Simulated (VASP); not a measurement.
# PdPt3Se8 (P-3m1) in VASP: single point with PBE

Aim: the single point of PdPt3Se8 with PBE.

Program: VASP 6.6.1. These are calculated values, not measurements. Logs are shortened: lines on timing, memory, paths and dates and some standing lists are left out, and cuts for length are marked.

**1. The cell of the first run**

The structure is trigonal, space group P-3m1 (No. 164). Conventional cell: a = 7.501 Å, b = 7.501 Å, c = 6.282 Å, α = 90.00°, β = 90.00°, γ = 120.00°. Pd (site symmetry -3m) has 6 Se at 2.53 Å within 3.3 Å. Within 3.3 Å of Pt (site symmetry 2/m) lie 6 Se at 2.53 Å. Se (site symmetry 3m) has 3 Pt at 2.53 Å and 3 Se at 3.39 Å within 3.4 Å. Within 3.4 Å of Se (site symmetry m) lie 2 Pt at 2.53 Å and 1 Pd at 2.53 Å and 3 Se at 3.39 to 3.40 Å.

**2. Single point, PBE**

The input, INCAR:

```
ALGO = Normal
EDIFF = 1E-6
ENCUT = 520
GGA = PE
ISIF = 2
ISMEAR = 0
LASPH = True
LCHARG = False
LREAL = False
LWAVE = False
NBANDS = 56
NELM = 80
PREC = Accurate
SIGMA = 0.02
```

The input, KPOINTS:

```
k-points
0
Gamma
  6 6 6
```

The input, POSCAR:

```
PdPt3Se8
1.0
    7.5009941313      0.0000000000      0.0000000000
   -3.7504970656      6.4960514713      0.0000000000
    0.0000000000      0.0000000000      6.2823574169
Pd Pt Se
1 3 8
Direct
    0.0000000000      0.0000000000      0.0000000000
    0.0000000000      0.5000000000      0.0000000000
    0.5000000000      0.5000000000      0.0000000000
    0.5000000000      0.0000000000      0.0000000000
    0.3333333333      0.6666666667      0.7916959378
    0.3342072041      0.1671036021      0.7920998581
    0.8328963979      0.6657927959      0.7920998581
    0.8328963979      0.1671036021      0.7920998581
    0.1671036021      0.8328963979      0.2079001419
    0.1671036021      0.3342072041      0.2079001419
    0.6657927959      0.8328963979      0.2079001419
    0.6666666667      0.3333333333      0.2083040622
```

Potentials or basis: VASP PAW PBE potentials, release 64 (Pd, Pt, Se).

Launch:

```console
cat potpaw_PBE.64/Pd/POTCAR potpaw_PBE.64/Pt/POTCAR potpaw_PBE.64/Se/POTCAR > POTCAR
mpirun -np 1 vasp_std > vasp.out
```

OUTCAR:

```text
EDIFF = 1E-6
   ENCUT = 520
   GGA = PE
   ISIF = 2
   ISMEAR = 0
   LASPH = True
   LREAL = False
   NELM = 80
   PREC = Accurate

 ion  position               nearest neighbor table
   1  0.000  0.000  0.000-   7 2.53  10 2.53   6 2.53  11 2.53   8 2.53   9 2.53
   2  0.000  0.500  0.000-   8 2.53   9 2.53   7 2.53  10 2.53   5 2.53  12 2.53
   3  0.500  0.500  0.000-   6 2.53  11 2.53  10 2.53   7 2.53   5 2.53  12 2.53
   4  0.500  0.000  0.000-   8 2.53   9 2.53   6 2.53  11 2.53   5 2.53  12 2.53
   5  0.333  0.667  0.792-   4 2.53   2 2.53   3 2.53
   6  0.334  0.167  0.792-   3 2.53   4 2.53   1 2.53
   7  0.833  0.666  0.792-   3 2.53   2 2.53   1 2.53
   8  0.833  0.167  0.792-   2 2.53   4 2.53   1 2.53
   9  0.167  0.833  0.208-   2 2.53   4 2.53   1 2.53
  10  0.167  0.334  0.208-   3 2.53   2 2.53   1 2.53
  11  0.666  0.833  0.208-   3 2.53   4 2.53   1 2.53
  12  0.667  0.333  0.208-   4 2.53   2 2.53   3 2.53

  LATTYP: Found a hexagonal cell.
 ALAT       =     7.5009941313
 C/A-ratio  =     0.8375366394

  Lattice vectors:

 A1 = (   7.5009941313,   0.0000000000,   0.0000000000)
 A2 = (  -3.7504970656,   6.4960514713,   0.0000000000)
 A3 = (   0.0000000000,   0.0000000000,   6.2823574169)

Analysis of symmetry for initial positions (statically):
=====================================================================
 Subroutine PRICEL returns:
 Original cell was already a primitive cell.

 Routine SETGRP: Setting up the symmetry group for a
 hexagonal supercell.

 Subroutine GETGRP returns: Found 12 space group operations
 (whereof 12 operations were pure point group operations)
 out of a pool of 24 trial point group operations.

The static configuration has the point symmetry D_3d.

Analysis of symmetry for dynamics (positions and initial velocities):
=====================================================================
 Subroutine PRICEL returns:
 Original cell was already a primitive cell.

 Routine SETGRP: Setting up the symmetry group for a
 hexagonal supercell.

 Subroutine GETGRP returns: Found 12 space group operations
 (whereof 12 operations were pure point group operations)
 out of a pool of 24 trial point group operations.

The dynamic configuration has the point symmetry D_3d.

 Subroutine INISYM returns: Found 12 space group operations
 (whereof 12 operations are pure point group operations),
 and found     1 'primitive' translations

[... 126 lines left out ...]
   NUPDOWN=      -1.0000    fix difference up-down
   EMIN   =  10.00;   EMAX   =-10.00  energy-range for DOS
   EFERMI =   0.00;   METHOD = LEGACY
   ISMEAR =     0;   SIGMA  =   0.02  broadening in eV -4-tet -1-fermi 0-gaus
   EFERMI_NEDOS =   21; number of points for ismear=-14 and -15
   IALGO  =     38    algorithm
   IMIX   =      4    mixing-type and parameters
     AMIX     =   0.40;   BMIX     =  1.00
     AMIX_MAG =   1.60;   BMIX_MAG =  1.00
  volume/ion in A,a.u.               =      25.51       172.15
  Fermi-wavevector in a.u.,A,eV,Ry     =   1.080452  2.041758 15.883117  1.167376
  Thomas-Fermi vector in A             =   2.216443
   LORBIT       =      0    0 simple, 1 ext, 2 COOP (PROOUT), +10 PAW based schemes
   GGA     = PE    functional components
   LHFCALC =     F    Hartree Fock is set to
   AEXX    =    0.0000 exact exchange contribution
   IVDW    =     0    specifies the selected vdW correction
   LEPSILON=     F    determine dielectric tensor
   LRPA    =     F    only Hartree local field effects (RPA)
 non-spin polarized calculation
 Gauss-broadening in eV      SIGMA  =   0.02
  energy-cutoff  :      520.00
  volume of cell :      306.12
 maximum number of plane-waves:      8274
   NGX = 27   NGY = 27   NGZ = 23

 number of electron      87.9999993 magnetization

 Free energy of the ion-electron system (eV)
  ---------------------------------------------------
  ext. energy  EPLUGINS =         0.00000000
  ---------------------------------------------------
  free energy    TOTEN  =       -55.89457990 eV

  energy without entropy =      -55.89457990  energy(sigma->0) =      -55.89457990

 E-fermi :   3.5263     XC(G=0):  -9.1950

 val. band max:        3.4251447737   @ k =   0.1667   0.1667   0.0000
 cond. band min:       3.8938921617   @ k =   0.5000  -0.0000   0.3333
 fundamental gap:      0.4687473880
 Fermi energy:         3.5262824473

 k-point     1 :       0.0000    0.0000    0.0000
  band No.  band energies     occupation
      1     -10.8293      2.00000
      2      -9.4086      2.00000
      3      -9.3669      2.00000
      4      -9.3669      2.00000
      5      -9.3292      2.00000
      6      -9.2613      2.00000
[... 1405 lines left out ...]
     55       8.7314      0.00000
     56       9.5011      0.00000

 [... further k-points ...]

------------------------ aborting loop because EDIFF is reached ----------------------------------------

  FORCE on cell =-STRESS in cart. coord.  units (eV):
  Direction    XX          YY          ZZ          XY          YZ          ZX
  --------------------------------------------------------------------------------------
  -------------------------------------------------------------------------------------
  Total       -0.0339774     -0.0339774      0.0102514     -0.0000000      0.0000000      0.0000000
  in kB       -0.1778318     -0.1778318      0.0536540     -0.0000000      0.0000000      0.0000000
  external PRESSURE =      -0.1006699 kB  Pullay stress =       0.0000000 kB

 VOLUME and BASIS-vectors are now :
 -----------------------------------------------------------------------------
  energy-cutoff  :      520.00
  volume of cell :      306.12
      direct lattice vectors                 reciprocal lattice vectors
     7.500994131  0.000000000  0.000000000     0.133315662  0.076969833  0.000000000
    -3.750497066  6.496051471  0.000000000     0.000000000  0.153939667  0.000000000
     0.000000000  0.000000000  6.282357417     0.000000000  0.000000000  0.159175917

 POSITION                                       TOTAL-FORCE (eV/Angst)
 -----------------------------------------------------------------------------------
      0.00000      0.00000      0.00000        -0.000000      0.000000     -0.000000
     -1.87525      3.24803      0.00000        -0.000000      0.000000     -0.000000
      1.87525      3.24803      0.00000        -0.000000      0.000000     -0.000000
      3.75050      0.00000      0.00000        -0.000000      0.000000     -0.000000
     -0.00000      4.33070      4.97372        -0.000000      0.000000      0.000236
      1.88016      1.08551      4.97625         0.003476      0.002007     -0.000013
      3.75050      4.32502      4.97625        -0.000000     -0.004014     -0.000013
      5.62083      1.08551      4.97625        -0.003476      0.002007     -0.000013
     -1.87033      5.41054      1.30610         0.003476     -0.002007      0.000013
      0.00000      2.17103      1.30610         0.000000      0.004014      0.000013
      1.87033      5.41054      1.30610        -0.003476     -0.002007      0.000013
      3.75050      2.16535      1.30864        -0.000000     -0.000000     -0.000236
 -----------------------------------------------------------------------------------
    total drift:                               -0.000000      0.000000      0.000000

  FREE ENERGIE OF THE ION-ELECTRON SYSTEM (eV)
  ---------------------------------------------------
  free  energy   TOTEN  =       -55.8945799017 eV

  energy  without entropy=      -55.8945799017  energy(sigma->0) =      -55.89457990
```

Wall time 5.9 min (1 thread of AMD EPYC 9R45 (Zen 5), shared host); peak memory 0.7 GiB.

Results:

```yaml
Free_energy: -55.8946 eV
Pressure: 0.0 GPa
Largest_force: 0.004 eV/Å
Band_gap_on_the_k_mesh: 0.47 eV (least direct gap 0.76 eV)
```

Forces on the atoms (eV/Å):
```
Pd   0.000  0.000  0.000
Pt   0.000  0.000  0.000
Pt   0.000  0.000  0.000
Pt   0.000  0.000  0.000
Se   0.000  0.000  0.000
Se   0.003  0.002  0.000
Se   0.000 -0.004  0.000
Se  -0.003  0.002  0.000
Se   0.003 -0.002  0.000
Se   0.000  0.004  0.000
Se  -0.003 -0.002  0.000
Se   0.000  0.000  0.000
```

Levels at points of the mesh, in eV from the valence-band top:
```csv
k point,band 40,band 41,band 42,band 43,band 44,band 45,band 46,band 47,band 48,band 49
"(0.00, 0.00, 0.00)",-2.04,-1.67,-0.34,-0.34,-0.17,1.46,1.46,1.73,2.20,2.20
"(0.50, 0.00, 0.00)",-0.74,-0.71,-0.62,-0.56,-0.46,0.59,0.95,1.11,1.30,1.32
"(0.00, 0.00, 0.50)",-1.40,-1.39,-1.31,-0.39,-0.39,1.61,1.61,1.99,2.10,2.10
"(0.50, 0.00, 0.50)",-0.83,-0.81,-0.78,-0.66,-0.65,0.59,0.93,1.25,1.38,1.47
```

Caveat: spin-orbit coupling is left out, which moves the levels of the heavy elements; this functional lacks dispersion, which binds layers or chains, so the pressure and a relaxed spacing across them are unreliable.
